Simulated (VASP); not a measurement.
# Al3GaN4 (Cmc2_1) in VASP: notebook

Al3GaN4 is run at these levels: PBEsol; tasks: single point, relaxation of cell and atoms.

Program: VASP 6.6.1. These are calculated values, not measurements. Logs are shortened: lines on timing, memory, paths and dates and some standing lists are left out, and cuts for length are marked.

## Step 1: The cell of the first run

Symmetry: Cmc2_1, No. 36, orthorhombic system. Conventional cell: a = 6.260 Å, b = 10.837 Å, c = 5.043 Å, α = 90.00°, β = 90.00°, γ = 90.00°. Within 2.6 Å of Ga (site symmetry m) lie 4 N at 1.94 to 1.95 Å. Al (site symmetry 1) has 4 N at 1.89 to 1.90 Å within 2.5 Å. Within 2.5 Å of Al (site symmetry m) lie 4 N at 1.89 to 1.91 Å. N (site symmetry m) has 2 Al at 1.89 Å and 2 Ga at 1.94 to 1.95 Å within 2.5 Å. Within 2.5 Å of N (site symmetry 1) lie 3 Al at 1.89 to 1.90 Å and 1 Ga at 1.95 Å. Within 2.5 Å of N (site symmetry m) lie 4 Al at 1.90 to 1.91 Å.

## Step 2: Single point, PBEsol

The input, INCAR:

```
PREC = Accurate ; ENCUT = 520
EDIFF = 1E-7 ; ISMEAR = 0
SIGMA = 0.02 ; LREAL = Auto
LASPH = True ; NELM = 100
ALGO = Normal ; ISIF = 2
LWAVE = False ; LCHARG = False
GGA = PS ; NBANDS = 56
```

The input, KPOINTS:

```
Automatic mesh
0
Gamma
  6 4 4
```

The input, POSCAR:

```
Al3GaN4
1.0
    0.0000000000      0.0000000000     -5.0426232694
    3.1298732138      5.4210994276      0.0000000000
    3.1276510703     -5.4198164724      0.0000000000
Ga Al N
2 6 8
Direct
   -0.0008705098      0.1657364743      0.3314729486
    0.4991294902      0.3342635257      0.6685270514
    0.0001661853      0.1652402569      0.8337710783
    0.0004670762      0.6668752688      0.3337505377
    0.0001661853      0.6685308214      0.8337710783
    0.5001661853      0.3347597431      0.1662289217
    0.5004670762      0.8331247312      0.6662494623
    0.5001661853      0.8314691786      0.1662289217
    0.6119671910      0.1633563679      0.3267127358
    0.6233437898      0.1627148394      0.8367416774
    0.6214162924      0.6668974807      0.3337949614
    0.6233437898      0.6740268380      0.8367416774
    0.1119671910      0.3366436321      0.6732872642
    0.1233437898      0.3372851606      0.1632583226
    0.1214162924      0.8331025193      0.6662050386
    0.1233437898      0.8259731620      0.1632583226
```

Potentials or basis: VASP PAW PBE potentials, release 64 (Ga_d, Al, N).

Started as:

```sh
$ cat potpaw_PBE.64/Ga_d/POTCAR potpaw_PBE.64/Al/POTCAR potpaw_PBE.64/N/POTCAR > POTCAR
$ mpirun -np 1 vasp_std > vasp.out
```

OUTCAR:

```text
PREC = Accurate
   ENCUT = 520
   EDIFF = 1E-7
   ISMEAR = 0
   LREAL = Auto
   LASPH = True
   NELM = 100
   ISIF = 2
   GGA = PS

 ion  position               nearest neighbor table
   1  0.999  0.166  0.331-  13 1.94  14 1.95  16 1.95   9 1.95   6 3.10   8 3.10   6 3.11   8 3.11
                             3 3.11   5 3.11   4 3.13   4 3.13
   2  0.499  0.334  0.669-   9 1.94  10 1.95  12 1.95  13 1.95   3 3.10   5 3.10   3 3.11   5 3.11
                             6 3.11   8 3.11   7 3.13   7 3.13
   3  0.000  0.165  0.834-  13 1.89  14 1.89  10 1.90  15 1.90   7 3.10   6 3.10   6 3.10   7 3.10
                             2 3.10   2 3.11   5 3.11   1 3.11   4 3.12   4 3.13   5 3.15
   4  0.000  0.667  0.334-  14 1.89  16 1.89  15 1.90  11 1.91   6 3.10   8 3.10   7 3.10   7 3.10
                             6 3.10   8 3.10   5 3.12   3 3.12   1 3.13   1 3.13   3 3.13   5 3.13
   5  0.000  0.669  0.834-  13 1.89  16 1.89  12 1.90  15 1.90   7 3.10   8 3.10   8 3.10   7 3.10
                             2 3.10   2 3.11   3 3.11   1 3.11   4 3.12   4 3.13   3 3.15
   6  0.500  0.335  0.166-   9 1.89  10 1.89  14 1.90  11 1.90   4 3.10   3 3.10   3 3.10   4 3.10
                             1 3.10   1 3.11   8 3.11   2 3.11   7 3.12   7 3.13   8 3.15
   7  0.500  0.833  0.666-  10 1.89  12 1.89  11 1.90  15 1.91   3 3.10   5 3.10   4 3.10   4 3.10
                             3 3.10   5 3.10   8 3.12   6 3.12   2 3.13   2 3.13   6 3.13   8 3.13
   8  0.500  0.831  0.166-   9 1.89  12 1.89  16 1.90  11 1.90   4 3.10   5 3.10   5 3.10   4 3.10
                             1 3.10   1 3.11   6 3.11   2 3.11   7 3.12   7 3.13   6 3.15
   9  0.612  0.163  0.327-   6 1.89   8 1.89   2 1.94   1 1.95
  10  0.623  0.163  0.837-   6 1.89   7 1.89   3 1.90   2 1.95
  11  0.621  0.667  0.334-   8 1.90   6 1.90   7 1.90   4 1.91
  12  0.623  0.674  0.837-   8 1.89   7 1.89   5 1.90   2 1.95
  13  0.112  0.337  0.673-   3 1.89   5 1.89   1 1.94   2 1.95
  14  0.123  0.337  0.163-   3 1.89   4 1.89   6 1.90   1 1.95
  15  0.121  0.833  0.666-   5 1.90   3 1.90   4 1.90   7 1.91
  16  0.123  0.826  0.163-   5 1.89   4 1.89   8 1.90   1 1.95

  LATTYP: Found a base centered orthorhombic cell.
 ALAT       =     6.2597464276
 B/A-ratio  =     1.7312309947
 C/A-ratio  =     0.8055635045

  Lattice vectors:

 A1 = (  -3.1276510703,   5.4198164724,   0.0000000000)
 A2 = (   6.2575242841,   0.0012829552,   0.0000000000)
 A3 = (   0.0000000000,   0.0000000000,  -5.0426232694)

Analysis of symmetry for initial positions (statically):
=====================================================================
 Subroutine PRICEL returns:
 Original cell was already a primitive cell.

 Routine SETGRP: Setting up the symmetry group for a
 base centered orthorhombic supercell.

 Subroutine GETGRP returns: Found  4 space group operations
 (whereof  2 operations were pure point group operations)
 out of a pool of  8 trial point group operations.

The static configuration has the point symmetry C_1h.
 The point group associated with its full space group is C_2v.

Analysis of symmetry for dynamics (positions and initial velocities):
=====================================================================
 Subroutine PRICEL returns:
 Original cell was already a primitive cell.

 Routine SETGRP: Setting up the symmetry group for a
 base centered orthorhombic supercell.

 Subroutine GETGRP returns: Found  4 space group operations
 (whereof  2 operations were pure point group operations)
 out of a pool of  8 trial point group operations.

The dynamic configuration has the point symmetry C_1h.
 The point group associated with its full space group is C_2v.

 Subroutine INISYM returns: Found  4 space group operations
 (whereof  2 operations are pure point group operations),
 and found     1 'primitive' translations

----------------------------------------------------------------------------------------

                                     Primitive cell

  volume of cell :     171.0390

  direct lattice vectors                    reciprocal lattice vectors
     0.000000000  0.000000000 -5.042623269     0.000000000  0.000000000 -0.198309480
     3.129873214  5.421099428  0.000000000     0.159788704  0.092210376  0.000000000
     3.127651070 -5.419816472  0.000000000     0.159826529 -0.092275889  0.000000000

  length of vectors
     5.042623269  6.259746428  6.257524416     0.198309480  0.184486269  0.184551779

  position of ions in fractional coordinates (direct lattice)
[... 43 lines left out ...]

 Generating k-lattice:

  Cartesian coordinates                     Fractional coordinates (reciprocal lattice)
     0.000000000  0.000000000 -0.033051580     0.166666667  0.000000000  0.000000000
     0.039947176  0.023052594  0.000000000     0.000000000  0.250000000  0.000000000
     0.039956632 -0.023068972  0.000000000     0.000000000  0.000000000  0.250000000

  Length of vectors
     0.033051580  0.046121567  0.046137945

  Shift w.r.t. Gamma in fractional coordinates (k-lattice)
     0.000000000  0.000000000  0.000000000

 Subroutine IBZKPT returns following result:
 ===========================================

 Found     28 irreducible k-points:

 Following reciprocal coordinates:
            Coordinates               Weight
  0.000000  0.000000  0.000000      1.000000
  0.166667  0.000000  0.000000      2.000000
  0.333333  0.000000  0.000000      2.000000
  0.500000  0.000000  0.000000      1.000000
  0.000000  0.250000 -0.000000      4.000000
  0.166667  0.250000 -0.000000      8.000000
[... 16 lines left out ...]
  0.333333  0.500000  0.250000      4.000000
  0.500000  0.500000  0.250000      2.000000
 [... further k-points ...]
   k-points           NKPTS =     28   k-points in BZ     NKDIM =     28   number of bands    NBANDS=     56
   number of dos      NEDOS =    301   number of ions     NIONS =     16
   total plane-waves  NPLWV =  92160
   dimension x,y,z NGX =    40 NGY =   48 NGZ =   48
   dimension x,y,z NGXF=    80 NGYF=   96 NGZF=   96
   ions per type =               2   6   8
   NGX,Y,Z   is equivalent  to a cutoff of  13.19, 12.75, 12.75 a.u.
   NGXF,Y,Z  is equivalent  to a cutoff of  26.37, 25.50, 25.50 a.u.
 SYSTEM =  unknown system
   PREC   = accura    normal or accurate (medium, high low for compatibility)
   ISTART =      0    job   : 0-new  1-cont  2-samecut
   ICHARG =      2    charge: 1-file 2-atom 10-const
   ISPIN  =      1    spin polarized calculation?
   LNONCOLLINEAR =      F non collinear calculations
   LSORBIT =      F    spin-orbit coupling
   LASPH  =      T    aspherical Exc in radial PAW
   ENCUT  =  520.0 eV  38.22 Ry    6.18 a.u.   9.38 11.64 11.63*2*pi/ulx,y,z
   NELM   =    100;   NELMIN=  2; NELMDL= -5     # of ELM steps
   EDIFF  = 0.1E-06   stopping-criterion for ELM
   LREAL  =      T    real-space projection
   EDIFFG = 0.1E-05   stopping-criterion for IOM
   NSW    =      0    number of steps for IOM
   IBRION =     -1    ionic relax: 0-MD 1-quasi-New 2-CG
   NFREE  =      0    steps in history (QN), initial steepest desc. (CG)
   ISIF   =      2    stress and relaxation
   ISYM   =      2    0-nonsym 1-usesym 2-fastsym
   POTIM  = 0.5000    time-step for ionic-motion
   TEBEG  =    0.0;   TEEND  =   0.0 temperature during run
   PSTRESS=    0.0 pullay stress
   NELECT =      84.0000    total number of electrons
   NUPDOWN=      -1.0000    fix difference up-down
   EMIN   =  10.00;   EMAX   =-10.00  energy-range for DOS
   EFERMI =   0.00;   METHOD = LEGACY
   ISMEAR =     0;   SIGMA  =   0.02  broadening in eV -4-tet -1-fermi 0-gaus
   EFERMI_NEDOS =   21; number of points for ismear=-14 and -15
   IALGO  =     38    algorithm
   IMIX   =      4    mixing-type and parameters
     AMIX     =   0.40;   BMIX     =  1.00
     AMIX_MAG =   1.60;   BMIX_MAG =  1.00
  volume/ion in A,a.u.               =      10.69        72.14
  Fermi-wavevector in a.u.,A,eV,Ry     =   1.291624  2.440816 22.698513  1.668294
  Thomas-Fermi vector in A             =   2.423383
   LORBIT       =      0    0 simple, 1 ext, 2 COOP (PROOUT), +10 PAW based schemes
   GGA     = PS    functional components
   LHFCALC =     F    Hartree Fock is set to
   AEXX    =    0.0000 exact exchange contribution
   IVDW    =     0    specifies the selected vdW correction
   LEPSILON=     F    determine dielectric tensor
   LRPA    =     F    only Hartree local field effects (RPA)
 non-spin polarized calculation
 Gauss-broadening in eV      SIGMA  =   0.02
  energy-cutoff  :      520.00
  volume of cell :      171.04
 maximum number of plane-waves:      4651
 NGX is ok and might be reduce to    40
   NGX = 19   NGY = 23   NGZ = 23

 number of electron      84.0000027 magnetization

 Free energy of the ion-electron system (eV)
  ---------------------------------------------------
  ext. energy  EPLUGINS =         0.00000000
  ---------------------------------------------------
  free energy    TOTEN  =      -120.14909919 eV

  energy without entropy =     -120.14909919  energy(sigma->0) =     -120.14909919

 E-fermi :   5.9172     XC(G=0): -11.3214

 val. band max:        5.7695361616   @ k =   0.0000   0.0000   0.0000
 cond. band min:       9.2794049096   @ k =   0.0000   0.0000   0.0000
 fundamental gap:      3.5098687480
 Fermi energy:         5.9171517099

 k-point     1 :       0.0000    0.0000    0.0000
  band No.  band energies     occupation
      1      -9.5566      2.00000
      2      -8.3883      2.00000
      3      -8.1932      2.00000
      4      -8.1363      2.00000
      5      -7.9193      2.00000
      6      -7.7499      2.00000
[... 1357 lines left out ...]
     53      14.1742      0.00000
     54      14.1742      0.00000

 [... further k-points ...]

 [bands above 54 left out]

------------------------ aborting loop because EDIFF is reached ----------------------------------------

  FORCE on cell =-STRESS in cart. coord.  units (eV):
  Direction    XX          YY          ZZ          XY          YZ          ZX
  --------------------------------------------------------------------------------------
  -------------------------------------------------------------------------------------
  Total       -0.0816352     -0.0735027     -0.0524791      0.0070429      0.0000000     -0.0000000
  in kB       -0.7647035     -0.6885239     -0.4915888      0.0659734      0.0000000     -0.0000000
  external PRESSURE =      -0.6482721 kB  Pullay stress =       0.0000000 kB

 VOLUME and BASIS-vectors are now :
 -----------------------------------------------------------------------------
  energy-cutoff  :      520.00
  volume of cell :      171.04
      direct lattice vectors                 reciprocal lattice vectors
     0.000000000  0.000000000 -5.042623269     0.000000000  0.000000000 -0.198309480
     3.129873214  5.421099428  0.000000000     0.159788704  0.092210376  0.000000000
     3.127651070 -5.419816472  0.000000000     0.159826529 -0.092275889  0.000000000

 POSITION                                       TOTAL-FORCE (eV/Angst)
 -----------------------------------------------------------------------------------
      1.55547     -0.89805     -5.03823         0.002187     -0.001263      0.003156
      3.13712     -1.81122     -2.51692        -0.002187      0.001263      0.003156
      3.12493     -3.62310     -0.00084         0.000609     -0.000845      0.000056
      3.13109      1.80633     -0.00236         0.002736     -0.001580      0.000652
      4.70016     -0.89471     -0.00084         0.001037     -0.000105      0.000056
      1.56766      0.91384     -2.52215        -0.000609      0.000845      0.000056
[... 8 lines left out ...]
      4.69116      0.90562     -0.61226         0.000203     -0.000117      0.000056
      3.09581      3.59285     -0.62198         0.006629      0.004357      0.001676
 -----------------------------------------------------------------------------------
    total drift:                               -0.000003      0.000005      0.018949

  FREE ENERGIE OF THE ION-ELECTRON SYSTEM (eV)
  ---------------------------------------------------
  free  energy   TOTEN  =      -120.1490991918 eV

  energy  without entropy=     -120.1490991918  energy(sigma->0) =     -120.14909919
```

Wall time 8.1 min (1 thread of Intel Xeon Platinum 8259CL at 2.50GHz (Skylake/Cascade Lake), shared host); peak memory 0.38 GiB.

What came out:

| Item | Value |
| --- | --- |
| Free energy | -120.1491 eV |
| Pressure | -0.1 GPa |
| Largest force | 0.013 eV/Å |
| Band gap on the k mesh | 3.51 eV, direct |

Forces in eV/Å, atoms in the order of the input:
```
Ga   0.002 -0.001  0.003
Ga  -0.002  0.001  0.003
Al   0.001 -0.001  0.000
Al   0.003 -0.002  0.001
Al   0.001  0.000  0.000
Al  -0.001  0.001  0.000
Al  -0.003  0.002  0.001
Al  -0.001  0.000  0.000
N    0.009 -0.005 -0.007
N    0.000  0.008  0.002
N    0.000  0.000  0.000
N   -0.007 -0.004  0.002
N   -0.009  0.005 -0.007
N    0.000 -0.008  0.002
N    0.000  0.000  0.000
N    0.007  0.004  0.002
```

Levels at points of the mesh, in eV from the valence-band top:
```
           k point  band 38  band 39  band 40  band 41  band 42  band 43  band 44  band 45  band 46  band 47
(0.00, 0.00, 0.00)    -0.70    -0.65    -0.08    -0.05     0.00     3.51     5.08     5.46     5.63     5.73
(0.50, 0.00, 0.00)    -1.29    -0.47    -0.47    -0.46    -0.46     4.76     4.76     5.12     5.12     5.13
(0.00, 0.50, 0.00)    -1.50    -0.55    -0.51    -0.41    -0.24     5.41     5.58     5.71     5.82     6.79
(0.50, 0.50, 0.00)    -1.14    -1.02    -1.02    -0.91    -0.91     5.91     5.91     6.27     6.27     6.44
(0.00, 0.00, 0.50)    -1.51    -0.52    -0.45    -0.44    -0.30     5.31     5.63     5.66     5.90     6.71
(0.50, 0.00, 0.50)    -1.10    -1.00    -1.00    -0.93    -0.93     5.89     5.89     6.28     6.28     6.46
```

Caveat: the PAW data sets were made with another functional, which shifts forces and pressure a little.

(Part 1 of 2 ends here.)
